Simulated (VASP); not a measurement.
# HfN in VASP: single point with PBE

Aim: the single point of HfN with PBE.

All numbers are computed with VASP 6.6.1; they aren't measurements. Logs are shortened: lines on timing, memory, paths and dates and some standing lists are left out, and cuts for length are marked.

### Step 1. The cell of the first run

The cell holds a slab with vacuum, 8 atoms: a = 3.216 Å, b = 3.216 Å, c = 22.822 Å, α = 90.00°, β = 90.00°, γ = 90.00°.

### Step 2. Single point, PBE

Contents of POSCAR:

```
HfN
1.0
    3.2159806214      0.0000000000      0.0000000000
    0.0000000000      3.2159806214      0.0000000000
    0.0000000000      0.0000000000     22.8221000000
Hf N
4 4
Direct
    0.0000000000      0.0000000000      0.3505368674
    0.5000000000      0.5000000000      0.4501789554
    0.0000000000      0.0000000000      0.5498210440
    0.5000000000      0.5000000000      0.6494631326
    0.5000000000      0.5000000000      0.3505368674
    0.0000000000      0.0000000000      0.4501789554
    0.5000000000      0.5000000000      0.5498210440
    0.0000000000      0.0000000000      0.6494631326
```

Contents of INCAR.step1:

```
ALGO = Normal ; DIPOL = 0.5 0.5 0.500
EDIFF = 1E-7 ; ENCUT = 520
GGA = PE ; IDIPOL = 3
ISIF = 2 ; ISMEAR = -1
LASPH = True ; LCHARG = True
LDIPOL = True ; LMAXMIX = 4
LREAL = False ; LWAVE = False
NBANDS = 40 ; NELM = 80
PREC = Accurate ; SIGMA = 0.08
```

Contents of KPOINTS.step1:

```
k-points
0
Gamma
  11 11 1
```

Contents of INCAR.step2:

```
ALGO = Normal ; DIPOL = 0.5 0.5 0.500
EDIFF = 1E-7 ; ENCUT = 520
GGA = PE ; ICHARG = 11
IDIPOL = 3 ; ISIF = 2
ISMEAR = -5 ; LASPH = True
LCHARG = False ; LDIPOL = True
LMAXMIX = 4 ; LORBIT = 11
LREAL = False ; LWAVE = False
NBANDS = 40 ; NEDOS = 2001
NELM = 80 ; PREC = Accurate
SIGMA = 0.08
```

Contents of KPOINTS.step2:

```
k-points
0
Gamma
  17 17 1
```

Potentials or basis: VASP PAW PBE potentials, release 64 (Hf_pv, N).

The run is started by

```
cat potpaw_PBE.64/Hf_pv/POTCAR potpaw_PBE.64/N/POTCAR > POTCAR
cp INCAR.step1 INCAR
cp KPOINTS.step1 KPOINTS
mpirun -np 1 vasp_std > vasp.out
cp INCAR.step2 INCAR
cp KPOINTS.step2 KPOINTS
mpirun -np 1 vasp_std > vasp.out
```

OUTCAR:

```text
EDIFF = 1E-7
   ENCUT = 520
   GGA = PE
   ICHARG = 11
   ISIF = 2
   ISMEAR = -5
   LASPH = True
   LORBIT = 11
   LREAL = False
   NELM = 80
   PREC = Accurate

 ion  position               nearest neighbor table
   1  0.000  0.000  0.351-   6 2.27   5 2.27   5 2.27   5 2.27   5 2.27   2 3.22   2 3.22   2 3.22
                             2 3.22
   2  0.500  0.500  0.450-   5 2.27   6 2.27   6 2.27   6 2.27   6 2.27   7 2.27   1 3.22   1 3.22
                             1 3.22   1 3.22   3 3.22   3 3.22   3 3.22   3 3.22
   3  0.000  0.000  0.550-   7 2.27   7 2.27   7 2.27   7 2.27   8 2.27   6 2.27   4 3.22   4 3.22
                             2 3.22   4 3.22   2 3.22   2 3.22   4 3.22   2 3.22
   4  0.500  0.500  0.649-   8 2.27   8 2.27   8 2.27   8 2.27   7 2.27   3 3.22   3 3.22   3 3.22
                             3 3.22
   5  0.500  0.500  0.351-   2 2.27   1 2.27   1 2.27   1 2.27   1 2.27
   6  0.000  0.000  0.450-   1 2.27   2 2.27   2 2.27   2 2.27   2 2.27   3 2.27
   7  0.500  0.500  0.550-   3 2.27   3 2.27   3 2.27   3 2.27   4 2.27   2 2.27
   8  0.000  0.000  0.649-   4 2.27   4 2.27   4 2.27   4 2.27   3 2.27

  LATTYP: Found a simple tetragonal cell.
 ALAT       =     3.2159806214
 C/A-ratio  =     7.0964668904

  Lattice vectors:

 A1 = (   3.2159806214,   0.0000000000,   0.0000000000)
 A2 = (   0.0000000000,   3.2159806214,   0.0000000000)
 A3 = (   0.0000000000,   0.0000000000,  22.8221000000)

Analysis of symmetry for initial positions (statically):
=====================================================================
 Subroutine PRICEL returns:
 Original cell was already a primitive cell.

 Routine SETGRP: Setting up the symmetry group for a
 simple tetragonal supercell.

 Subroutine GETGRP returns: Found 16 space group operations
 (whereof  8 operations were pure point group operations)
 out of a pool of 16 trial point group operations.

The static configuration has the point symmetry C_4v.
 The point group associated with its full space group is D_4h.

Analysis of symmetry for dynamics (positions and initial velocities):
=====================================================================
 Subroutine PRICEL returns:
 Original cell was already a primitive cell.

 Routine SETGRP: Setting up the symmetry group for a
 simple tetragonal supercell.

 Subroutine GETGRP returns: Found 16 space group operations
 (whereof  8 operations were pure point group operations)
 out of a pool of 16 trial point group operations.

The dynamic configuration has the point symmetry C_4v.
 The point group associated with its full space group is D_4h.

 Subroutine INISYM returns: Found 16 space group operations
 (whereof  8 operations are pure point group operations),
 and found     1 'primitive' translations

----------------------------------------------------------------------------------------

                                     Primitive cell

  volume of cell :     236.0383

  direct lattice vectors                    reciprocal lattice vectors
     3.215980621  0.000000000  0.000000000     0.310947147  0.000000000  0.000000000
     0.000000000  3.215980621  0.000000000     0.000000000  0.310947147  0.000000000
     0.000000000  0.000000000 22.822100000     0.000000000  0.000000000  0.043817177

  length of vectors
     3.215980621  3.215980621 22.822100000     0.310947147  0.310947147  0.043817177

  position of ions in fractional coordinates (direct lattice)
     0.000000000  0.000000000  0.350536867
     0.500000000  0.500000000  0.450178955
     0.000000000  0.000000000  0.549821044
     0.500000000  0.500000000  0.649463133
     0.500000000  0.500000000  0.350536867
     0.000000000  0.000000000  0.450178955
     0.500000000  0.500000000  0.549821044
     0.000000000  0.000000000  0.649463133

  ion indices of the primitive-cell ions
   primitive index   ion index
                 1           1
                 2           2
                 3           3
                 4           4
                 5           5
                 6           6
                 7           7
                 8           8

----------------------------------------------------------------------------------------

 KPOINTS: k-points

Automatic generation of k-mesh.
 Grid dimensions read from file:
 generate k-points for:   17   17    1

 Generating k-lattice:

  Cartesian coordinates                     Fractional coordinates (reciprocal lattice)
     0.018291009  0.000000000  0.000000000     0.058823529  0.000000000  0.000000000
     0.000000000  0.018291009  0.000000000     0.000000000  0.058823529  0.000000000
     0.000000000  0.000000000  0.043817177     0.000000000  0.000000000  1.000000000

  Length of vectors
     0.018291009  0.018291009  0.043817177

  Shift w.r.t. Gamma in fractional coordinates (k-lattice)
     0.000000000  0.000000000  0.000000000

 TETIRR: Found    415 inequivalent tetrahedra from     1734

 Subroutine IBZKPT returns following result:
 ===========================================

 Found     45 irreducible k-points:

 Following reciprocal coordinates:
            Coordinates               Weight
  0.000000  0.000000  0.000000      1.000000
  0.058824  0.000000  0.000000      4.000000
  0.117647  0.000000  0.000000      4.000000
  0.176471  0.000000  0.000000      4.000000
  0.235294  0.000000  0.000000      4.000000
  0.294118  0.000000  0.000000      4.000000
[... 16 lines left out ...]
  0.411765  0.117647  0.000000      8.000000
  0.470588  0.117647  0.000000      8.000000
 [... further k-points ...]
   k-points           NKPTS =     45   k-points in BZ     NKDIM =     45   number of bands    NBANDS=     40
   number of dos      NEDOS =   2001   number of ions     NIONS =      8
   total plane-waves  NPLWV = 103680
   dimension x,y,z NGX =    24 NGY =   24 NGZ =  180
   dimension x,y,z NGXF=    48 NGYF=   48 NGZF=  360
   ions per type =               4   4
   NGX,Y,Z   is equivalent  to a cutoff of  12.41, 12.41, 13.11 a.u.
   NGXF,Y,Z  is equivalent  to a cutoff of  24.81, 24.81, 26.22 a.u.
 SYSTEM =  unknown system
   PREC   = accura    normal or accurate (medium, high low for compatibility)
   ISTART =      0    job   : 0-new  1-cont  2-samecut
   ICHARG =     11    charge: 1-file 2-atom 10-const
   ISPIN  =      1    spin polarized calculation?
   LNONCOLLINEAR =      F non collinear calculations
   LSORBIT =      F    spin-orbit coupling
   LASPH  =      T    aspherical Exc in radial PAW
   ENCUT  =  520.0 eV  38.22 Ry    6.18 a.u.   5.98  5.98 42.43*2*pi/ulx,y,z
   NELM   =     80;   NELMIN=  2; NELMDL=  0     # of ELM steps
   EDIFF  = 0.1E-06   stopping-criterion for ELM
   LREAL  =      F    real-space projection
   EDIFFG = 0.1E-05   stopping-criterion for IOM
   NSW    =      0    number of steps for IOM
   IBRION =     -1    ionic relax: 0-MD 1-quasi-New 2-CG
   NFREE  =      0    steps in history (QN), initial steepest desc. (CG)
   ISIF   =      2    stress and relaxation
   ISYM   =      2    0-nonsym 1-usesym 2-fastsym
   POTIM  = 0.5000    time-step for ionic-motion
   TEBEG  =    0.0;   TEEND  =   0.0 temperature during run
   PSTRESS=    0.0 pullay stress
   NELECT =      60.0000    total number of electrons
   NUPDOWN=      -1.0000    fix difference up-down
   EMIN   =  10.00;   EMAX   =-10.00  energy-range for DOS
   EFERMI =   0.00;   METHOD = LEGACY
   ISMEAR =    -5;   SIGMA  =   0.08  broadening in eV -4-tet -1-fermi 0-gaus
   EFERMI_NEDOS =   21; number of points for ismear=-14 and -15
   IALGO  =     38    algorithm
   IMIX   =      4    mixing-type and parameters
     AMIX     =   0.40;   BMIX     =  1.00
     AMIX_MAG =   1.60;   BMIX_MAG =  1.00
  volume/ion in A,a.u.               =      29.50       199.11
  Fermi-wavevector in a.u.,A,eV,Ry     =   1.037045  1.959732 14.632564  1.075463
  Thomas-Fermi vector in A             =   2.171465
   LORBIT       =     11    0 simple, 1 ext, 2 COOP (PROOUT), +10 PAW based schemes
   GGA     = PE    functional components
   LHFCALC =     F    Hartree Fock is set to
   AEXX    =    0.0000 exact exchange contribution
   IVDW    =     0    specifies the selected vdW correction
   LEPSILON=     F    determine dielectric tensor
   LRPA    =     F    only Hartree local field effects (RPA)
 non-spin polarized calculation
 Fermi weights with tetrahedron method with Bloechl corrections
  energy-cutoff  :      520.00
  volume of cell :      236.04
 maximum number of plane-waves:      6421
 NGX is ok and might be reduce to    24

 number of electron      59.9999999 magnetization

 dipolmoment           0.000000      0.000000     -0.000000 electrons x Angstroem

 Free energy of the ion-electron system (eV)
  ---------------------------------------------------
  ext. energy  EPLUGINS =         0.00000000
  ---------------------------------------------------
  free energy    TOTEN  =       -84.75727178 eV

  energy without entropy =      -84.75727178  energy(sigma->0) =      -84.75727178

 E-fermi :   1.6403     XC(G=0):  -6.0326

 val. band max:        1.6553397106   @ k =   0.2353   0.0000   0.0000
 cond. band min:       1.6663199765   @ k =   0.4706   0.2941   0.0000
 fundamental gap:      0.0109802659
 Fermi energy:         1.6403302337

 k-point     1 :       0.0000    0.0000    0.0000
  band No.  band energies     occupation
      1     -30.4562      2.00000
      2     -30.4281      2.00000
      3     -30.0155      2.00000
      4     -29.9573      2.00000
      5     -29.9573      2.00000
      6     -29.9468      2.00000
[... 32 lines left out ...]
     39       3.6328      0.00000
     40       3.7707      0.00000

 k-point     2 :       0.0588    0.0000    0.0000
  band No.  band energies     occupation
      1     -30.4527      2.00000
      2     -30.4282      2.00000
      3     -30.0390      2.00000
      4     -29.9744      2.00000
      5     -29.9544      2.00000
      6     -29.9445      2.00000
[... 32 lines left out ...]
     39       3.9086      0.00000
     40       4.0508      0.00000

 k-point     3 :       0.1176    0.0000    0.0000
  band No.  band energies     occupation
      1     -30.4431      2.00000
      2     -30.4291      2.00000
      3     -30.0943      2.00000
      4     -30.0228      2.00000
      5     -29.9463      2.00000
      6     -29.9380      2.00000
[... 32 lines left out ...]
     39       4.1915      0.00000
     40       4.4946      0.00000

 k-point     4 :       0.1765    0.0000    0.0000
  band No.  band energies     occupation
      1     -30.4324      2.00000
      2     -30.4296      2.00000
      3     -30.1675      2.00000
      4     -30.0950      2.00000
      5     -29.9514      2.00000
      6     -29.9341      2.00000
[... 32 lines left out ...]
     39       4.4251      0.00000
     40       4.9732      0.00000
[... 772 lines left out ...]
     39       4.7348      0.00000
     40       4.7530      0.00000

 k-point    23 :       0.4118    0.1176    0.0000
  band No.  band energies     occupation
      1     -30.4685      2.00000
      2     -30.4426      2.00000
      3     -30.3979      2.00000
      4     -30.3812      2.00000
      5     -30.1094      2.00000
      6     -30.0975      2.00000
[... 32 lines left out ...]
     39       4.8937      0.00000
     40       5.0813      0.00000

 k-point    24 :       0.4706    0.1176    0.0000
  band No.  band energies     occupation
      1     -30.4761      2.00000
      2     -30.4687      2.00000
      3     -30.4119      2.00000
      4     -30.4088      2.00000
      5     -30.1177      2.00000
      6     -30.1128      2.00000
[... 32 lines left out ...]
     39       5.1544      0.00000
     40       5.4445      0.00000

 [... further k-points ...]

------------------------ aborting loop because EDIFF is reached ----------------------------------------

 vacuum level on the upper side and lower side of the slab       (xc-potential included)        -0.257        -0.257

  FORCE on cell =-STRESS in cart. coord.  units (eV):
  Direction    XX          YY          ZZ          XY          YZ          ZX
  --------------------------------------------------------------------------------------
  -------------------------------------------------------------------------------------
  Total       -7.8445414     -7.8445414     -2.6020958      0.0000000      0.0000000      0.0000000
  in kB      -53.2470673    -53.2470673    -17.6624691      0.0000000      0.0000000      0.0000000
  external PRESSURE =     -41.3855346 kB  Pullay stress =       0.0000000 kB

 VOLUME and BASIS-vectors are now :
 -----------------------------------------------------------------------------
  energy-cutoff  :      520.00
  volume of cell :      236.04
      direct lattice vectors                 reciprocal lattice vectors
     3.215980621  0.000000000  0.000000000     0.310947147  0.000000000  0.000000000
     0.000000000  3.215980621  0.000000000     0.000000000  0.310947147  0.000000000
     0.000000000  0.000000000 22.822100000     0.000000000  0.000000000  0.043817177

 POSITION                                       TOTAL-FORCE (eV/Angst)
 -----------------------------------------------------------------------------------
      0.00000      0.00000      7.99999         0.000000     -0.000000      1.507129
      1.60799      1.60799     10.27403         0.000000     -0.000000     -0.008716
      0.00000      0.00000     12.54807         0.000000     -0.000000      0.008716
      1.60799      1.60799     14.82211         0.000000      0.000000     -1.507129
      1.60799      1.60799      7.99999         0.000000     -0.000000     -0.779637
      0.00000      0.00000     10.27403         0.000000      0.000000     -0.843055
      1.60799      1.60799     12.54807         0.000000     -0.000000      0.843055
      0.00000      0.00000     14.82211         0.000000      0.000000      0.779637
 -----------------------------------------------------------------------------------
    total drift:                                0.000000     -0.000000     -0.000001

  FREE ENERGIE OF THE ION-ELECTRON SYSTEM (eV)
  ---------------------------------------------------
  free  energy   TOTEN  =       -84.7572717794 eV

  energy  without entropy=      -84.7572717794  energy(sigma->0) =      -84.75727178

 vacuum level on the upper side and lower side of the slab         4.242         4.242

 total charge

# of ion       s       p       d       tot
------------------------------------------
    1        0.285   6.455   1.620   8.361
    2        0.285   6.548   1.735   8.568
    3        0.285   6.548   1.735   8.568
    4        0.285   6.455   1.620   8.361
    5        1.241   2.440   0.000   3.681
    6        1.234   2.486   0.000   3.721
    7        1.234   2.486   0.000   3.721
    8        1.241   2.440   0.000   3.681
--------------------------------------------------
tot          6.091  35.858   6.712  48.661
```

Wall time 12 min (1 thread of Intel Xeon 8259CL, shared host); peak memory 0.5 GiB.

What came out:

| Quantity | Value |
| --- | --- |
| Valence electrons inside the program's atomic spheres | Hf 8.36, 8.57 (each value once); N 3.68, 3.72 (each value once) |

Caveat: spin-orbit coupling is left out, which moves the levels of the heavy elements.
